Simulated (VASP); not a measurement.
# KPt (CsCl type) (Pm-3m) in VASP: a series of runs

KPt (CsCl type) is run at these levels: r2SCAN; tasks: single point.

Program: VASP 6.6.1. These are calculated values, not measurements. Logs are shortened: lines on timing, memory, paths and dates and some standing lists are left out, and cuts for length are marked.

### 1 The cell of the first run

Symmetry: Pm-3m, No. 221, cubic system. Conventional cell: a = 3.528 Å, b = 3.528 Å, c = 3.528 Å, α = 90.00°, β = 90.00°, γ = 90.00°. K (site symmetry m-3m) has 8 Pt at 3.06 Å and 6 K at 3.53 Å within 4.0 Å. Within 4.0 Å of Pt (site symmetry m-3m) lie 8 K at 3.06 Å and 6 Pt at 3.53 Å.

### 2 Single point, r2SCAN (21.95 Å³/atom)

The input, POSCAR:

```
KPt
1.0
    3.5276776836      0.0000000000      0.0000000000
    0.0000000000      3.5276776836      0.0000000000
    0.0000000000      0.0000000000      3.5276776836
K Pt
1 1
Direct
    0.0000000000      0.0000000000      0.0000000000
    0.5000000000      0.5000000000      0.5000000000
```

The input, INCAR.step1:

```
ALGO = Normal ; EDIFF = 1E-4
ENCUT = 520 ; GGA = PE
ISMEAR = -1 ; LASPH = True
LCHARG = False ; LREAL = False
LWAVE = True ; NBANDS = 16
NELM = 100 ; PREC = Accurate
SIGMA = 0.05
```

The input, INCAR.step2:

```
ALGO = Normal ; EDIFF = 1E-6
ENCUT = 520 ; ISIF = 2
ISMEAR = -1 ; ISTART = 1
LASPH = True ; LCHARG = True
LELF = True ; LMIXTAU = True
LREAL = False ; LVHAR = True
LWAVE = False ; METAGGA = R2SCAN
NBANDS = 16 ; NELM = 100
PREC = Accurate ; SIGMA = 0.05
```

The input, KPOINTS:

```
k-points
0
Gamma
  10 10 10
```

Potentials or basis: VASP PAW PBE potentials, release 64 (K_sv, Pt).

The run is started by

```sh
cat potpaw_PBE.64/K_sv/POTCAR potpaw_PBE.64/Pt/POTCAR > POTCAR
cp INCAR.step1 INCAR
mpirun -np 1 vasp_std > vasp.out
cp INCAR.step2 INCAR
mpirun -np 1 vasp_std > vasp.out
```

OUTCAR:

```text
EDIFF = 1E-6
   ENCUT = 520
   ISIF = 2
   ISMEAR = -1
   ISTART = 1
   LASPH = True
   LREAL = False
   METAGGA = R2SCAN
   NELM = 100
   PREC = Accurate

 ion  position               nearest neighbor table
   1  0.000  0.000  0.000-   2 3.06   2 3.06   2 3.06   2 3.06   2 3.06   2 3.06   2 3.06   2 3.06

   2  0.500  0.500  0.500-   1 3.06   1 3.06   1 3.06   1 3.06   1 3.06   1 3.06   1 3.06   1 3.06

  LATTYP: Found a simple cubic cell.
 ALAT       =     3.5276776836

  Lattice vectors:

 A1 = (   3.5276776836,   0.0000000000,   0.0000000000)
 A2 = (   0.0000000000,   3.5276776836,   0.0000000000)
 A3 = (   0.0000000000,   0.0000000000,   3.5276776836)

Analysis of symmetry for initial positions (statically):
=====================================================================
 Subroutine PRICEL returns:
 Original cell was already a primitive cell.

 Routine SETGRP: Setting up the symmetry group for a
 simple cubic supercell.

 Subroutine GETGRP returns: Found 48 space group operations
 (whereof 48 operations were pure point group operations)
 out of a pool of 48 trial point group operations.

The static configuration has the point symmetry O_h .

Analysis of symmetry for dynamics (positions and initial velocities):
=====================================================================
 Subroutine PRICEL returns:
 Original cell was already a primitive cell.

 Routine SETGRP: Setting up the symmetry group for a
 simple cubic supercell.

 Subroutine GETGRP returns: Found 48 space group operations
 (whereof 48 operations were pure point group operations)
 out of a pool of 48 trial point group operations.

The dynamic configuration has the point symmetry O_h .

 Subroutine INISYM returns: Found 48 space group operations
 (whereof 48 operations are pure point group operations),
 and found     1 'primitive' translations

----------------------------------------------------------------------------------------

                                     Primitive cell

  volume of cell :      43.9002

  direct lattice vectors                    reciprocal lattice vectors
     3.527677684  0.000000000  0.000000000     0.283472610  0.000000000  0.000000000
     0.000000000  3.527677684  0.000000000     0.000000000  0.283472610  0.000000000
     0.000000000  0.000000000  3.527677684     0.000000000  0.000000000  0.283472610

  length of vectors
     3.527677684  3.527677684  3.527677684     0.283472610  0.283472610  0.283472610

  position of ions in fractional coordinates (direct lattice)
     0.000000000  0.000000000  0.000000000
     0.500000000  0.500000000  0.500000000

  ion indices of the primitive-cell ions
   primitive index   ion index
                 1           1
                 2           2

----------------------------------------------------------------------------------------

 KPOINTS: k-points

Automatic generation of k-mesh.
 Grid dimensions read from file:
 generate k-points for:   10   10   10

 Generating k-lattice:

  Cartesian coordinates                     Fractional coordinates (reciprocal lattice)
     0.028347261  0.000000000  0.000000000     0.100000000  0.000000000  0.000000000
     0.000000000  0.028347261  0.000000000     0.000000000  0.100000000  0.000000000
     0.000000000  0.000000000  0.028347261     0.000000000  0.000000000  0.100000000

  Length of vectors
     0.028347261  0.028347261  0.028347261

  Shift w.r.t. Gamma in fractional coordinates (k-lattice)
     0.000000000  0.000000000  0.000000000

 Subroutine IBZKPT returns following result:
 ===========================================

 Found     56 irreducible k-points:

 Following reciprocal coordinates:
            Coordinates               Weight
  0.000000  0.000000  0.000000      1.000000
  0.100000  0.000000  0.000000      6.000000
  0.200000  0.000000  0.000000      6.000000
  0.300000  0.000000  0.000000      6.000000
  0.400000  0.000000  0.000000      6.000000
  0.500000  0.000000  0.000000      3.000000
[... 16 lines left out ...]
  0.200000  0.100000  0.100000     24.000000
  0.300000  0.100000  0.100000     24.000000
 [... further k-points ...]
   k-points           NKPTS =     56   k-points in BZ     NKDIM =     56   number of bands    NBANDS=     16
   number of dos      NEDOS =    301   number of ions     NIONS =      2
   total plane-waves  NPLWV =  21952
   dimension x,y,z NGX =    28 NGY =   28 NGZ =   28
   dimension x,y,z NGXF=    56 NGYF=   56 NGZF=   56
   ions per type =               1   1
   NGX,Y,Z   is equivalent  to a cutoff of  13.20, 13.20, 13.20 a.u.
   NGXF,Y,Z  is equivalent  to a cutoff of  26.39, 26.39, 26.39 a.u.
 SYSTEM =  unknown system
   PREC   = accura    normal or accurate (medium, high low for compatibility)
   ISTART =      1    job   : 0-new  1-cont  2-samecut
   ICHARG =      0    charge: 1-file 2-atom 10-const
   ISPIN  =      1    spin polarized calculation?
   LNONCOLLINEAR =      F non collinear calculations
   LSORBIT =      F    spin-orbit coupling
   LASPH  =      T    aspherical Exc in radial PAW
   ENCUT  =  520.0 eV  38.22 Ry    6.18 a.u.   6.56  6.56  6.56*2*pi/ulx,y,z
   NELM   =    100;   NELMIN=  2; NELMDL=  0     # of ELM steps
   EDIFF  = 0.1E-05   stopping-criterion for ELM
   LREAL  =      F    real-space projection
   EDIFFG = 0.1E-04   stopping-criterion for IOM
   NSW    =      0    number of steps for IOM
   IBRION =     -1    ionic relax: 0-MD 1-quasi-New 2-CG
   NFREE  =      0    steps in history (QN), initial steepest desc. (CG)
   ISIF   =      2    stress and relaxation
   ISYM   =      2    0-nonsym 1-usesym 2-fastsym
   POTIM  = 0.5000    time-step for ionic-motion
   TEBEG  =    0.0;   TEEND  =   0.0 temperature during run
   PSTRESS=    0.0 pullay stress
   NELECT =      19.0000    total number of electrons
   NUPDOWN=      -1.0000    fix difference up-down
   EMIN   =  10.00;   EMAX   =-10.00  energy-range for DOS
   EFERMI =   0.00;   METHOD = LEGACY
   ISMEAR =    -1;   SIGMA  =   0.05  broadening in eV -4-tet -1-fermi 0-gaus
   EFERMI_NEDOS =   21; number of points for ismear=-14 and -15
   IALGO  =     38    algorithm
   IMIX   =      4    mixing-type and parameters
     AMIX     =   0.40;   BMIX     =  1.00
     AMIX_MAG =   1.60;   BMIX_MAG =  1.00
  volume/ion in A,a.u.               =      21.95       148.13
  Fermi-wavevector in a.u.,A,eV,Ry     =   1.238332  2.340108 20.864077  1.533466
  Thomas-Fermi vector in A             =   2.372862
   LORBIT       =      0    0 simple, 1 ext, 2 COOP (PROOUT), +10 PAW based schemes
   METAGGA = R2SCAN    functional components
   LHFCALC =     F    Hartree Fock is set to
   AEXX    =    0.0000 exact exchange contribution
   IVDW    =     0    specifies the selected vdW correction
   LEPSILON=     F    determine dielectric tensor
   LRPA    =     F    only Hartree local field effects (RPA)
 non-spin polarized calculation
  energy-cutoff  :      520.00
  volume of cell :       43.90
 maximum number of plane-waves:      1213
 NGX is ok and might be reduce to    28

 number of electron      19.0000002 magnetization

 Free energy of the ion-electron system (eV)
  ---------------------------------------------------
  ext. energy  EPLUGINS =         0.00000000
  ---------------------------------------------------
  free energy    TOTEN  =       -56.27217635 eV

  energy without entropy =      -56.26050755  energy(sigma->0) =      -56.26634195

 E-fermi :   3.2973     XC(G=0): -10.9078

 val. band max:        3.2486140732   @ k =   0.5000   0.5000   0.5000
 cond. band min:       3.3559469241   @ k =   0.4000   0.3000   0.2000
 fundamental gap:      0.1073328509
 Fermi energy:         3.2973222846

 k-point     1 :       0.0000    0.0000    0.0000
  band No.  band energies     occupation
      1     -27.1076      2.00000
      2      -9.6903      2.00000
      3      -9.6903      2.00000
      4      -9.6903      2.00000
      5      -0.8641      2.00000
      6       0.8620      2.00000
[... 8 lines left out ...]
     15      13.3664      0.00000
     16      14.7518      0.00000

 k-point     2 :       0.1000    0.0000    0.0000
  band No.  band energies     occupation
      1     -27.1020      2.00000
      2      -9.7635      2.00000
      3      -9.6878      2.00000
      4      -9.6878      2.00000
      5      -0.6779      2.00000
      6       0.8921      2.00000
[... 8 lines left out ...]
     15      13.0628      0.00000
     16      14.6896      0.00000

 k-point     3 :       0.2000    0.0000    0.0000
  band No.  band energies     occupation
      1     -27.0873      2.00000
      2      -9.9481      2.00000
      3      -9.6814      2.00000
      4      -9.6814      2.00000
      5      -0.1666      2.00000
      6       0.9731      2.00000
[... 8 lines left out ...]
     15      13.0577      0.00000
     16      14.5295      0.00000

 k-point     4 :       0.3000    0.0000    0.0000
  band No.  band energies     occupation
      1     -27.0690      2.00000
      2     -10.1639      2.00000
      3      -9.6736      2.00000
      4      -9.6736      2.00000
      5       0.4929      2.00000
      6       1.0776      2.00000
[... 8 lines left out ...]
     15      13.7924      0.00000
     16      14.3365      0.00000
[... 324 lines left out ...]
 k-point    22 :       0.1000    0.1000    0.1000
  band No.  band energies     occupation
      1     -27.0911      2.00000
      2      -9.7862      2.00000
      3      -9.7379      2.00000
      4      -9.7379      2.00000
      5      -0.3321      2.00000
      6       1.0576      2.00000
[... 8 lines left out ...]
     15      12.7570      0.00000
     16      15.5050      0.00000

 k-point    23 :       0.2000    0.1000    0.1000
  band No.  band energies     occupation
      1     -27.0770      2.00000
      2      -9.9361      2.00000
      3      -9.7450      2.00000
      4      -9.7309      2.00000
      5       0.1269      2.00000
      6       1.1243      2.00000
[... 8 lines left out ...]
     15      13.1621      0.00000
     16      14.9709      0.00000

 k-point    24 :       0.3000    0.1000    0.1000
  band No.  band energies     occupation
      1     -27.0594      2.00000
      2     -10.1378      2.00000
      3      -9.7267      2.00000
      4      -9.7221      2.00000
      5       0.6929      2.00000
      6       1.2098      2.00000
[... 8 lines left out ...]
     15      13.6874      0.00000
     16      14.6979      0.00000

 [... further k-points ...]

------------------------ aborting loop because EDIFF is reached ----------------------------------------

  FORCE on cell =-STRESS in cart. coord.  units (eV):
  Direction    XX          YY          ZZ          XY          YZ          ZX
  --------------------------------------------------------------------------------------
  -------------------------------------------------------------------------------------
  Total        1.3631284      1.3631284      1.3631284     -0.0000000      0.0000000     -0.0000000
  in kB       49.7485747     49.7485747     49.7485747     -0.0000000      0.0000000     -0.0000000
  external PRESSURE =      49.7485747 kB  Pullay stress =       0.0000000 kB

 VOLUME and BASIS-vectors are now :
 -----------------------------------------------------------------------------
  energy-cutoff  :      520.00
  volume of cell :       43.90
      direct lattice vectors                 reciprocal lattice vectors
     3.527677684  0.000000000  0.000000000     0.283472610  0.000000000  0.000000000
     0.000000000  3.527677684  0.000000000     0.000000000  0.283472610  0.000000000
     0.000000000  0.000000000  3.527677684     0.000000000  0.000000000  0.283472610

 POSITION                                       TOTAL-FORCE (eV/Angst)
 -----------------------------------------------------------------------------------
      0.00000      0.00000      0.00000         0.000000      0.000000      0.000000
      1.76384      1.76384      1.76384         0.000000      0.000000      0.000000
 -----------------------------------------------------------------------------------
    total drift:                                0.000000      0.000000      0.000000

  FREE ENERGIE OF THE ION-ELECTRON SYSTEM (eV)
  ---------------------------------------------------
  free  energy   TOTEN  =       -56.2721763547 eV

  energy  without entropy=      -56.2605075478  energy(sigma->0) =      -56.26634195
```

It took 2 min on 1 thread of Intel Xeon Platinum 8375C at 2.90GHz (Ice Lake), shared host; peak memory 0.19 GiB.

What came out:

```yaml
Free_energy: -56.2722 eV
Pressure: 5.0 GPa
Band_gap_on_the_k_mesh: zero (an odd number of electrons rules out a gap without spin polarisation)
```

Caveat: the cell stands under pressure; the PAW data sets were made with another functional, which shifts forces and pressure a little; spin-orbit coupling is left out, which moves the levels of the heavy elements.

### 3 Single point, r2SCAN, non-collinear spin, zero start, spin-orbit coupling

This run uses another cell than the first one, of 24.39 Å³/atom.

The input, POSCAR:

```
KPt
1.0
    3.6537715897      0.0000000000      0.0000000000
    0.0000000000      3.6537715897      0.0000000000
    0.0000000000      0.0000000000      3.6537715897
K Pt
1 1
Direct
    0.0000000000      0.0000000000      0.0000000000
    0.5000000000      0.5000000000      0.5000000000
```

The input, INCAR.step1:

```
SYSTEM = KPt
PREC = Accurate ; ENCUT = 520
ISMEAR = -1 ; SIGMA = 0.05
LREAL = .False. ; LASPH = .True.
NELM = 150 ; LNONCOLLINEAR = .True.
MAGMOM = 0 0 0 0 0 0 ; LSORBIT = .True.
GGA_COMPAT = .False. ; LMAXMIX = 4
NBANDS = 31 ; GGA = PE
ALGO = Normal ; EDIFF = 1E-4
LWAVE = .True. ; LCHARG = .False.
```

The input, INCAR.step2:

```
SYSTEM = KPt
PREC = Accurate ; ENCUT = 520
EDIFF = 1E-6 ; ISMEAR = -1
SIGMA = 0.05 ; LREAL = .False.
LASPH = .True. ; NELM = 150
ALGO = Normal ; ISIF = 2
LWAVE = .False. ; LCHARG = .False.
LNONCOLLINEAR = .True. ; MAGMOM = 0 0 0 0 0 0
LORBIT = 11 ; LSORBIT = .True.
GGA_COMPAT = .False. ; LORBMOM = .True.
LMAXMIX = 4 ; METAGGA = R2SCAN
LMIXTAU = .True. ; NBANDS = 31
ISTART = 1
```

The input, KPOINTS:

```
regular mesh
0
Gamma
  10 10 10
  0 0 0
```

Potentials or basis: VASP PAW PBE potentials, release 64 (K_sv, Pt).

The run is started by

```sh
cat potpaw_PBE.64/K_sv/POTCAR potpaw_PBE.64/Pt/POTCAR > POTCAR
cp INCAR.step1 INCAR
mpirun -np 1 vasp_ncl > vasp.out
cp INCAR.step2 INCAR
mpirun -np 1 vasp_ncl > vasp.out
```

OUTCAR:

```text
SYSTEM = KPt
   PREC = Accurate
   ENCUT = 520
   EDIFF = 1E-6
   ISMEAR = -1
   LREAL = .False.
   LASPH = .True.
   NELM = 150
   ISIF = 2
   LNONCOLLINEAR = .True.
   LORBIT = 11
   LSORBIT = .True.
   METAGGA = R2SCAN
   ISTART = 1

 ion  position               nearest neighbor table
   1  0.000  0.000  0.000-   2 3.16   2 3.16   2 3.16   2 3.16   2 3.16   2 3.16   2 3.16   2 3.16

   2  0.500  0.500  0.500-   1 3.16   1 3.16   1 3.16   1 3.16   1 3.16   1 3.16   1 3.16   1 3.16

  LATTYP: Found a simple cubic cell.
 ALAT       =     3.6537715897

  Lattice vectors:

 A1 = (   3.6537715897,   0.0000000000,   0.0000000000)
 A2 = (   0.0000000000,   3.6537715897,   0.0000000000)
[... 1108 lines left out ...]
 l=   3
     0.0000000     0.0000000     0.0000000     0.0000000     0.0000000     0.0000000     0.0000000
     0.0000000     0.0000000     0.0000000     0.0000000     0.0000000     0.0000000     0.0000000
     0.0000000     0.0000000     0.0000000     0.0000000     0.0000000     0.0000000     0.0000000
     0.0000000     0.0000000     0.0000000     0.0000000     0.0000000     0.0000000     0.0000000
     0.0000000     0.0000000     0.0000000     0.0000000     0.0000000     0.0000000     0.0000000
     0.0000000     0.0000000     0.0000000     0.0000000     0.0000000     0.0000000     0.0000000
     0.0000000     0.0000000     0.0000000     0.0000000     0.0000000     0.0000000     0.0000000

 total charge

# of ion       s       p       d       tot
------------------------------------------
    1        1.980   5.678   0.065   7.724
    2        0.665   0.079   8.248   8.992
--------------------------------------------------
tot          2.645   5.757   8.313  16.715

 magnetization (x)

# of ion       s       p       d       tot
------------------------------------------
    1        0.000  -0.000  -0.000  -0.000
    2       -0.000   0.000  -0.000  -0.000
--------------------------------------------------
tot         -0.000  -0.000  -0.000  -0.000

 magnetization (y)

# of ion       s       p       d       tot
------------------------------------------
    1        0.000   0.000   0.000   0.000
    2        0.000   0.000  -0.000  -0.000
--------------------------------------------------
tot          0.000   0.000  -0.000  -0.000

 magnetization (z)

# of ion       s       p       d       tot
------------------------------------------
    1        0.000   0.000  -0.000   0.000
    2        0.000  -0.000  -0.000  -0.000
--------------------------------------------------
tot          0.000   0.000  -0.000  -0.000
```

OUTCAR.step1:

```text
SYSTEM = KPt
   PREC = Accurate
   ENCUT = 520
   ISMEAR = -1
   LREAL = .False.
   LASPH = .True.
[... 1103 lines left out ...]
     0.0000000     0.0000000     0.0000000     0.0000000     0.0000000     0.0000000     0.0000000
     0.0000000     0.0000000     0.0000000     0.0000000     0.0000000     0.0000000     0.0000000
     0.0000000     0.0000000     0.0000000     0.0000000     0.0000000     0.0000000     0.0000000
     0.0000000     0.0000000     0.0000000     0.0000000     0.0000000     0.0000000     0.0000000
     0.0000000     0.0000000     0.0000000     0.0000000     0.0000000     0.0000000     0.0000000
     0.0000000     0.0000000     0.0000000     0.0000000     0.0000000     0.0000000     0.0000000

=======================================================================

 ========================================================
```

It took 10 min on 1 thread of Intel Xeon Platinum 8375C at 2.90GHz (Ice Lake), shared host; peak memory 0.36 GiB.

Results:

```
Free energy                                           : -56.6309 eV
Pressure                                              : 0.6 GPa
Net moment                                            : 0.00 μB per cell
Valence electrons inside the program's atomic spheres : K 7.72; Pt 8.99
```

Moments on the atoms (μB; x, y, z):
```
K   0.00 0.00 0.00
Pt  0.00 0.00 0.00
```

Caveat: the PAW data sets were made with another functional, which shifts forces and pressure a little.

The gap in the log of VASP goes by the Fermi energy; the results here count the filled bands.